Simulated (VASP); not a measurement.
**SnH3Au: single point with PBEsol**

Crystal: SnH3Au.

```
CELL_PARAMETERS angstrom
4.10681 0.00000 0.00000
0.00000 4.10681 0.00000
0.00000 0.00000 4.10681
ATOMIC_POSITIONS crystal
Au 0.00000 0.00000 0.00000
Sn 0.50000 0.50000 0.50000
H 0.50000 0.50000 0.00000
H 0.50000 0.00000 0.50000
H 0.00000 0.50000 0.50000
```

- Program: VASP 6.6.1
- Task: single point
- Functional: PBEsol
- Potentials or basis: VASP PAW PBE potentials, release 64 (Au, Sn_d, H)
- Cutoff: 500 eV
- k mesh: 4 × 4 × 4
- Occupations: gaussian, width 0.05 eV
- Spin: no spin polarisation
- Dipole correction: no
- Further INCAR settings: ALGO = Normal; EDIFF = 1e-06; NBANDS = 22

```
Pressure               : -7.0 GPa
Band gap on the k mesh : zero (bands 14 and 15 overlap by 1.44 eV)
```

Levels at points of the mesh, in eV from the Fermi level:
```tsv
k point	band 10	band 11	band 12	band 13	band 14	band 15	band 16	band 17	band 18	band 19
(0.00, 0.00, 0.00)	-1.95	-1.95	-0.38	-0.38	0.15	0.99	0.99	0.99	7.31	9.72
(0.50, 0.00, 0.00)	-2.35	-1.94	-1.67	-1.21	0.98	2.70	2.70	2.85	6.09	6.09
(0.50, 0.50, 0.00)	-2.14	-2.14	-1.71	-1.70	-0.73	1.65	2.66	5.19	5.19	8.51
(0.50, 0.50, 0.50)	-1.70	-1.70	-1.10	-1.10	-1.10	0.51	2.22	2.22	2.22	10.51
```

Run time: 14 s on 1 thread of Intel(R) Xeon(R) Platinum 8259CL CPU @ 2.50GHz (Skylake/Cascade Lake), on a shared host, peak memory 0.17 GiB.

Caveat: the k points lie up to 0.38 Å⁻¹ apart, too coarse for converged energies and pressures of a metal; the PAW data sets were made with another functional, which shifts forces and pressure a little; spin-orbit coupling is left out, which moves the levels of the heavy elements.
